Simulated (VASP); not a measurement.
# NaCl (Fm-3m) in VASP: further runs

The runs below take NaCl through single point, with PBE.

All numbers are computed with VASP 6.6.1; they aren't measurements. Logs are shortened: lines on timing, memory, paths and dates and some standing lists are left out, and cuts for length are marked.

### Step 1. The cell of the first run

It takes space group Fm-3m (No. 225, cubic). The conventional cell has a = 6.064 Å, b = 6.064 Å, c = 6.064 Å, α = 90.00°, β = 90.00°, γ = 90.00°. Within 4.0 Å of Na (site symmetry m-3m) lie 6 Cl at 3.03 Å. Cl (site symmetry m-3m) has 6 Na at 3.03 Å within 4.0 Å.

### Step 2. Single point, PBE (Cs replaced by Na, lengths x 0.865, strained)

The input, INCAR:

```
SYSTEM = NaCl
PREC = Accurate ; ENCUT = 500
EDIFF = 1E-6 ; ISMEAR = 0
SIGMA = 0.1 ; LREAL = .False.
LASPH = .True. ; NELM = 120
ALGO = Normal ; ISIF = 2
LWAVE = .False. ; LCHARG = .False.
GGA = PE ; NBANDS = 14
GGA_COMPAT = .False.
```

The input, KPOINTS:

```
Automatic mesh
0
Gamma
  6 6 6
  0 0 0
```

The input, POSCAR:

```
NaCl
1.0
    0.0000000000      3.0318375288      3.0318375288
    3.0318375288      0.0000000000      3.0318375288
    3.0318375288      3.0318375288      0.0000000000
Na Cl
1 1
Direct
    0.0000000000      0.0000000000      0.0000000000
    0.5000000000      0.5000000000      0.5000000000
```

Potentials or basis: VASP PAW PBE potentials, release 64 (Na_pv, Cl).

On the command line:

```bash
$ cat potpaw_PBE.64/Na_pv/POTCAR potpaw_PBE.64/Cl/POTCAR > POTCAR
$ mpirun -np 1 vasp_std > vasp.out
```

OUTCAR:

```text
SYSTEM = NaCl
   PREC = Accurate
   ENCUT = 500
   EDIFF = 1E-6
   ISMEAR = 0
   LREAL = .False.
   LASPH = .True.
   NELM = 120
   ISIF = 2
   GGA = PE

 ion  position               nearest neighbor table
   1  0.000  0.000  0.000-
   2  0.500  0.500  0.500-

  LATTYP: Found a face centered cubic cell.
 ALAT       =     6.0636750576

  Lattice vectors:

 A1 = (   0.0000000000,   3.0318375288,   3.0318375288)
 A2 = (   3.0318375288,   0.0000000000,   3.0318375288)
 A3 = (   3.0318375288,   3.0318375288,   0.0000000000)

Analysis of symmetry for initial positions (statically):
=====================================================================
 Subroutine PRICEL returns:
 Original cell was already a primitive cell.

 Routine SETGRP: Setting up the symmetry group for a
 face centered cubic supercell.

 Subroutine GETGRP returns: Found 48 space group operations
 (whereof 48 operations were pure point group operations)
 out of a pool of 48 trial point group operations.

The static configuration has the point symmetry O_h .

Analysis of symmetry for dynamics (positions and initial velocities):
=====================================================================
 Subroutine PRICEL returns:
 Original cell was already a primitive cell.

 Routine SETGRP: Setting up the symmetry group for a
 face centered cubic supercell.

 Subroutine GETGRP returns: Found 48 space group operations
 (whereof 48 operations were pure point group operations)
 out of a pool of 48 trial point group operations.

The dynamic configuration has the point symmetry O_h .

 Subroutine INISYM returns: Found 48 space group operations
 (whereof 48 operations are pure point group operations),
 and found     1 'primitive' translations

----------------------------------------------------------------------------------------

                                     Primitive cell

  volume of cell :      55.7375

  direct lattice vectors                    reciprocal lattice vectors
     0.000000000  3.031837529  3.031837529    -0.164916489  0.164916489  0.164916489
     3.031837529  0.000000000  3.031837529     0.164916489 -0.164916489  0.164916489
     3.031837529  3.031837529  0.000000000     0.164916489  0.164916489 -0.164916489

  length of vectors
     4.287665752  4.287665752  4.287665752     0.285643738  0.285643738  0.285643738

  position of ions in fractional coordinates (direct lattice)
     0.000000000  0.000000000  0.000000000
     0.500000000  0.500000000  0.500000000

  ion indices of the primitive-cell ions
   primitive index   ion index
                 1           1
                 2           2

----------------------------------------------------------------------------------------

 KPOINTS: Automatic mesh

Automatic generation of k-mesh.
 Grid dimensions read from file:
 generate k-points for:    6    6    6

 Generating k-lattice:

  Cartesian coordinates                     Fractional coordinates (reciprocal lattice)
    -0.027486081  0.027486081  0.027486081     0.166666667  0.000000000  0.000000000
     0.027486081 -0.027486081  0.027486081     0.000000000  0.166666667  0.000000000
     0.027486081  0.027486081 -0.027486081     0.000000000  0.000000000  0.166666667

  Length of vectors
     0.047607290  0.047607290  0.047607290

  Shift w.r.t. Gamma in fractional coordinates (k-lattice)
     0.000000000  0.000000000  0.000000000

 Subroutine IBZKPT returns following result:
 ===========================================

 Found     16 irreducible k-points:

 Following reciprocal coordinates:
            Coordinates               Weight
  0.000000  0.000000  0.000000      1.000000
  0.166667  0.000000  0.000000      8.000000
  0.333333  0.000000  0.000000      8.000000
  0.500000  0.000000  0.000000      4.000000
  0.166667  0.166667  0.000000      6.000000
  0.333333  0.166667  0.000000     24.000000
[... 8 lines left out ...]
 -0.333333  0.333333  0.166667     24.000000
 -0.333333  0.500000  0.166667     12.000000
   k-points           NKPTS =     16   k-points in BZ     NKDIM =     16   number of bands    NBANDS=     14
   number of dos      NEDOS =    301   number of ions     NIONS =      2
   total plane-waves  NPLWV =  32768
   dimension x,y,z NGX =    32 NGY =   32 NGZ =   32
   dimension x,y,z NGXF=    64 NGYF=   64 NGZF=   64
   ions per type =               1   1
   NGX,Y,Z   is equivalent  to a cutoff of  12.41, 12.41, 12.41 a.u.
   NGXF,Y,Z  is equivalent  to a cutoff of  24.81, 24.81, 24.81 a.u.
 SYSTEM =  NaCl
   PREC   = accura    normal or accurate (medium, high low for compatibility)
   ISTART =      0    job   : 0-new  1-cont  2-samecut
   ICHARG =      2    charge: 1-file 2-atom 10-const
   ISPIN  =      1    spin polarized calculation?
   LNONCOLLINEAR =      F non collinear calculations
   LSORBIT =      F    spin-orbit coupling
   LASPH  =      T    aspherical Exc in radial PAW
   ENCUT  =  500.0 eV  36.75 Ry    6.06 a.u.   7.82  7.82  7.82*2*pi/ulx,y,z
   NELM   =    120;   NELMIN=  2; NELMDL= -5     # of ELM steps
   EDIFF  = 0.1E-05   stopping-criterion for ELM
   LREAL  =      F    real-space projection
   EDIFFG = 0.1E-04   stopping-criterion for IOM
   NSW    =      0    number of steps for IOM
   IBRION =     -1    ionic relax: 0-MD 1-quasi-New 2-CG
   NFREE  =      0    steps in history (QN), initial steepest desc. (CG)
   ISIF   =      2    stress and relaxation
   ISYM   =      2    0-nonsym 1-usesym 2-fastsym
   POTIM  = 0.5000    time-step for ionic-motion
   TEBEG  =    0.0;   TEEND  =   0.0 temperature during run
   PSTRESS=    0.0 pullay stress
   NELECT =      14.0000    total number of electrons
   NUPDOWN=      -1.0000    fix difference up-down
   EMIN   =  10.00;   EMAX   =-10.00  energy-range for DOS
   EFERMI =   0.00;   METHOD = LEGACY
   ISMEAR =     0;   SIGMA  =   0.10  broadening in eV -4-tet -1-fermi 0-gaus
   EFERMI_NEDOS =   21; number of points for ismear=-14 and -15
   IALGO  =     38    algorithm
   IMIX   =      4    mixing-type and parameters
     AMIX     =   0.40;   BMIX     =  1.00
     AMIX_MAG =   1.60;   BMIX_MAG =  1.00
  volume/ion in A,a.u.               =      27.87       188.07
  Fermi-wavevector in a.u.,A,eV,Ry     =   1.032924  1.951943 14.516483  1.066931
  Thomas-Fermi vector in A             =   2.167145
   LORBIT       =      0    0 simple, 1 ext, 2 COOP (PROOUT), +10 PAW based schemes
   GGA     = PE    functional components
   LHFCALC =     F    Hartree Fock is set to
   AEXX    =    0.0000 exact exchange contribution
   IVDW    =     0    specifies the selected vdW correction
   LEPSILON=     F    determine dielectric tensor
   LRPA    =     F    only Hartree local field effects (RPA)
 non-spin polarized calculation
 Gauss-broadening in eV      SIGMA  =   0.10
  energy-cutoff  :      500.00
  volume of cell :       55.74
 maximum number of plane-waves:      1430
   NGX = 15   NGY = 15   NGZ = 15

 number of electron      13.9999991 magnetization

 Free energy of the ion-electron system (eV)
  ---------------------------------------------------
  ext. energy  EPLUGINS =         0.00000000
  ---------------------------------------------------
  free energy    TOTEN  =        -6.67597268 eV

  energy without entropy =       -6.67597268  energy(sigma->0) =       -6.67597268

 E-fermi :  -1.3132     XC(G=0):  -7.2798

 val. band max:       -1.8047914896   @ k =   0.0000   0.0000   0.0000
 cond. band min:       2.5756089522   @ k =   0.0000   0.0000   0.0000
 fundamental gap:      4.3804004418
 Fermi energy:        -1.3132201036

 k-point     1 :       0.0000    0.0000    0.0000
  band No.  band energies     occupation
      1     -23.1295      2.00000
      2     -23.1295      2.00000
      3     -23.1295      2.00000
      4     -14.0686      2.00000
      5      -1.8048      2.00000
      6      -1.8048      2.00000
      7      -1.8048      2.00000
      8       2.5756      0.00000
      9       9.0147      0.00000
     10       9.0147      0.00000
     11       9.0147      0.00000
     12      10.9204      0.00000
     13      10.9204      0.00000
     14      12.1734      0.00000

 k-point     2 :       0.1667    0.0000    0.0000
  band No.  band energies     occupation
      1     -23.1320      2.00000
      2     -23.1298      2.00000
      3     -23.1298      2.00000
      4     -14.0270      2.00000
      5      -2.2283      2.00000
      6      -1.8480      2.00000
      7      -1.8480      2.00000
      8       3.2585      0.00000
      9       8.1540      0.00000
     10       9.1900      0.00000
     11       9.1900      0.00000
     12      10.4866      0.00000
     13      10.4866      0.00000
     14      12.5228      0.00000

 k-point     3 :       0.3333    0.0000    0.0000
  band No.  band energies     occupation
      1     -23.1370      2.00000
      2     -23.1302      2.00000
      3     -23.1302      2.00000
      4     -13.9414      2.00000
      5      -2.8882      2.00000
      6      -1.9313      2.00000
      7      -1.9313      2.00000
      8       4.4926      0.00000
      9       7.3283      0.00000
     10       8.8360      0.00000
     11       8.8360      0.00000
     12      11.4449      0.00000
     13      11.4449      0.00000
     14      11.8441      0.00000

 k-point     4 :       0.5000    0.0000    0.0000
  band No.  band energies     occupation
      1     -23.1395      2.00000
      2     -23.1304      2.00000
      3     -23.1304      2.00000
      4     -13.8976      2.00000
      5      -3.1654      2.00000
      6      -1.9715      2.00000
      7      -1.9715      2.00000
      8       5.0466      0.00000
      9       7.1666      0.00000
     10       8.5859      0.00000
     11       8.5859      0.00000
     12      11.7814      0.00000
     13      13.4371      0.00000
     14      13.4371      0.00000

 k-point     5 :       0.1667    0.1667    0.0000
  band No.  band energies     occupation
      1     -23.1318      2.00000
      2     -23.1303      2.00000
      3     -23.1303      2.00000
      4     -14.0145      2.00000
      5      -2.2379      2.00000
      6      -1.9156      2.00000
      7      -1.9156      2.00000
      8       3.4676      0.00000
      9       7.9180      0.00000
     10       9.2230      0.00000
     11       9.3950      0.00000
[... 140 lines left out ...]
 k-point    14 :       0.5000    0.3333    0.1667
  band No.  band energies     occupation
      1     -23.1363      2.00000
      2     -23.1329      2.00000
      3     -23.1313      2.00000
      4     -13.8946      2.00000
      5      -2.8273      2.00000
      6      -2.3118      2.00000
      7      -2.0859      2.00000
      8       5.4961      0.00000
      9       7.0657      0.00000
     10       7.2905      0.00000
     11       9.4544      0.00000
     12      10.8665      0.00000
     13      12.7398      0.00000
     14      13.6711      0.00000

 k-point    15 :      -0.3333    0.3333    0.1667
  band No.  band energies     occupation
      1     -23.1366      2.00000
      2     -23.1337      2.00000
      3     -23.1319      2.00000
      4     -13.8684      2.00000
      5      -2.8298      2.00000
      6      -2.4762      2.00000
      7      -2.1618      2.00000
      8       6.3590      0.00000
      9       6.4695      0.00000
     10       7.4647      0.00000
     11       9.0646      0.00000
     12      11.3169      0.00000
     13      12.3880      0.00000
     14      13.6549      0.00000

 k-point    16 :      -0.3333    0.5000    0.1667
  band No.  band energies     occupation
      1     -23.1359      2.00000
      2     -23.1337      2.00000
      3     -23.1330      2.00000
      4     -13.8602      2.00000
      5      -2.8016      2.00000
      6      -2.4308      2.00000
      7      -2.2951      2.00000
      8       5.7528      0.00000
      9       6.8208      0.00000
     10       7.6873      0.00000
     11       9.0490      0.00000
     12      11.6819      0.00000
     13      12.9927      0.00000
     14      13.2264      0.00000

------------------------ aborting loop because EDIFF is reached ----------------------------------------

  FORCE on cell =-STRESS in cart. coord.  units (eV):
  Direction    XX          YY          ZZ          XY          YZ          ZX
  --------------------------------------------------------------------------------------
  -------------------------------------------------------------------------------------
  Total       -1.0221035     -1.0221035     -1.0221035      0.0000000      0.0000000      0.0000000
  in kB      -29.3803991    -29.3803991    -29.3803991      0.0000000      0.0000000      0.0000000
  external PRESSURE =     -29.3803991 kB  Pullay stress =       0.0000000 kB

 VOLUME and BASIS-vectors are now :
 -----------------------------------------------------------------------------
  energy-cutoff  :      500.00
  volume of cell :       55.74
      direct lattice vectors                 reciprocal lattice vectors
     0.000000000  3.031837529  3.031837529    -0.164916489  0.164916489  0.164916489
     3.031837529  0.000000000  3.031837529     0.164916489 -0.164916489  0.164916489
     3.031837529  3.031837529  0.000000000     0.164916489  0.164916489 -0.164916489

 POSITION                                       TOTAL-FORCE (eV/Angst)
 -----------------------------------------------------------------------------------
      0.00000      0.00000      0.00000         0.000000      0.000000      0.000000
      3.03184      3.03184      3.03184        -0.000000     -0.000000     -0.000000
 -----------------------------------------------------------------------------------
    total drift:                                0.000000     -0.000000      0.000000

  FREE ENERGIE OF THE ION-ELECTRON SYSTEM (eV)
  ---------------------------------------------------
  free  energy   TOTEN  =        -6.6759726831 eV

  energy  without entropy=       -6.6759726831  energy(sigma->0) =       -6.67597268
```

Run time: 18 s. Hardware: 1 thread of Intel Xeon 8259CL, shared host; peak memory 0.14 GiB.

What came out:

| Item | Value |
| --- | --- |
| Free energy | -6.6760 eV |
| Pressure | -2.9 GPa |
| Band gap on the k mesh | 4.38 eV |

Levels at points of the mesh, in eV from the valence-band top:
```csv
k point,band 4,band 5,band 6,band 7,band 8,band 9,band 10,band 11
"(0.00, 0.00, 0.00)",-12.26,0.00,0.00,0.00,4.38,10.82,10.82,10.82
"(0.50, 0.00, 0.00)",-12.09,-1.36,-0.17,-0.17,6.85,8.97,10.39,10.39
"(0.50, 0.50, 0.00)",-12.06,-1.16,-0.42,-0.42,6.87,8.15,9.89,12.94
```

Caveat: the cell differs from its parent crystal (Cs replaced by Na, lengths x 0.865, strained).

### Step 3. Single point, PBE (Cs replaced by Na, lengths x 0.865, strained)

The input, INCAR:

```
SYSTEM = NaCl
ALGO = Normal
EDIFF = 1E-6
ENCUT = 500
GGA = PE
GGA_COMPAT = .False.
ISIF = 2
ISMEAR = 0
LASPH = .True.
LCHARG = .False.
LREAL = .False.
LWAVE = .False.
NBANDS = 14
NELM = 120
PREC = Accurate
SIGMA = 0.02
```

The input, KPOINTS:

```
k-points
0
Gamma
  6 6 6
  0 0 0
```

POSCAR is that of step 2.

Potentials or basis: VASP PAW PBE potentials, release 64 (Na_pv, Cl).

On the command line:

```bash
$ cat potpaw_PBE.64/Na_pv/POTCAR potpaw_PBE.64/Cl/POTCAR > POTCAR
$ mpirun -np 1 vasp_std > vasp.out
```

It took 20 s on 1 thread of Intel Xeon 8259CL, shared host; peak memory 0.14 GiB.

It converged, with:

```yaml
Free_energy: -6.6760 eV
Pressure: -2.9 GPa
Band_gap_on_the_k_mesh: 4.38 eV
```

Levels at points of the mesh, in eV from the valence-band top:
```csv
k point,band 5,band 6,band 7,band 8,band 9,band 10
"(0.00, 0.00, 0.00)",0.00,0.00,0.00,4.38,10.82,10.82
"(0.50, 0.00, 0.00)",-1.36,-0.17,-0.17,6.85,8.97,10.39
"(0.50, 0.50, 0.00)",-1.16,-0.42,-0.42,6.87,8.15,9.89
```

Caveat: the cell differs from its parent crystal (Cs replaced by Na, lengths x 0.865, strained).
